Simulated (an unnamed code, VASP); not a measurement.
# W: VASP beside the unnamed code

```
W
1.0
     2.79286    0.00000    0.00000
    -1.39643    2.41869    0.00000
     0.00000    0.00000    5.02071
W
2
Direct
  0.33333 0.66667 0.25000
  0.66667 0.33333 0.75000
```

Alike in both runs: task single point; functional r2SCAN; k mesh 15 × 15 × 7; occupations fermi-dirac, width 0.1 eV; no spin polarisation.

|  | VASP | unnamed code |
| --- | --- | --- |
| version | VASP 6.6.1 | unnamed code |
| potentials or method | VASP PAW PBE potentials, release 64 (W_sv) | plane waves (500 eV) with PAW, scalar-relativistic |
| plane-wave cutoff (eV) | 520 | 500 |
| valence electrons in the cell | 28 | 28 |

VASP gave:

```
pressure (GPa)                                                : -9.7
traceless stress, the component that is largest in VASP (GPa) : 1.42
```

Problem. Which values does the unnamed code return?

Solution. Pressure (GPa): -10.6; traceless stress, the component that is largest in VASP (GPa): 1.45.

VASP's potentials were made for PBE, not for r2SCAN.

Spin-orbit coupling is off throughout.

Time and hardware:

- unnamed code: 11 s of wall time on 1 thread of an Intel Xeon Platinum 8259CL (Skylake/Cascade Lake), started by `dft run input.yaml --threads 1 --pin off --max-ram 3584MiB --backend cpu --events-out ev --progress --plain --runs-dir out`.

Each time is that of a single run on a host shared with other jobs, which can slow it. A run may also have computed things that aren't shown. The unnamed code was a development build. These times show the scale of the cost.
